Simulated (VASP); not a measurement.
Here is a VASP 6.6.1 calculation.

The input INCAR:

```
SYSTEM = InSe
PREC = Accurate
ENCUT = 500
EDIFF = 1E-6
ISMEAR = 0
SIGMA = 0.02
LREAL = .False.
LASPH = .True.
NELM = 120
ALGO = Normal
ISIF = 2
LWAVE = .False.
LCHARG = .True.
GGA = PE
IVDW = 13
LELF = .True.
LVHAR = .True.
NBANDS = 48
GGA_COMPAT = .False.
```

Contents of KPOINTS:

```
Automatic mesh
0
Gamma
  12 12 2
  0 0 0
```

The input POSCAR:

```
InSe
1.0
    4.0287050959      0.0000000000      0.0000000000
   -2.0143525479      3.4889609574      0.0000000000
    0.0000000000      0.0000000000     16.7341801605
In Se
4 4
Direct
    0.3333333333      0.6666666667      0.1665860818
    0.6666666667      0.3333333333      0.6665860818
    0.3333333333      0.6666666667      0.3334139182
    0.6666666667      0.3333333333      0.8334139182
    0.3333333333      0.6666666667      0.5895752562
    0.6666666667      0.3333333333      0.0895752562
    0.3333333333      0.6666666667      0.9104247438
    0.6666666667      0.3333333333      0.4104247438
```

Potentials or basis: VASP PAW PBE potentials, release 64 (In_d, Se).

Command:

```sh
$ cat potpaw_PBE.64/In_d/POTCAR potpaw_PBE.64/Se/POTCAR > POTCAR
$ mpirun -np 1 vasp_std > vasp.out
```

(1) Estimate the largest force.

(2) Estimate the band gap on the k mesh.

(3) What does it give for the dispersion energy per atom?

Results:

(1) 0.011 eV/Å.

(2) 0.36 eV.

(3) -0.323 eV.

Caveat: spin-orbit coupling is left out, which moves the levels of the heavy elements.

The PBE+D4 single point behind this (8 atoms in its input) took 5.3 min of wall time on one MPI rank of virtual AMD Turin. The host was shared with other jobs, which can slow a run.
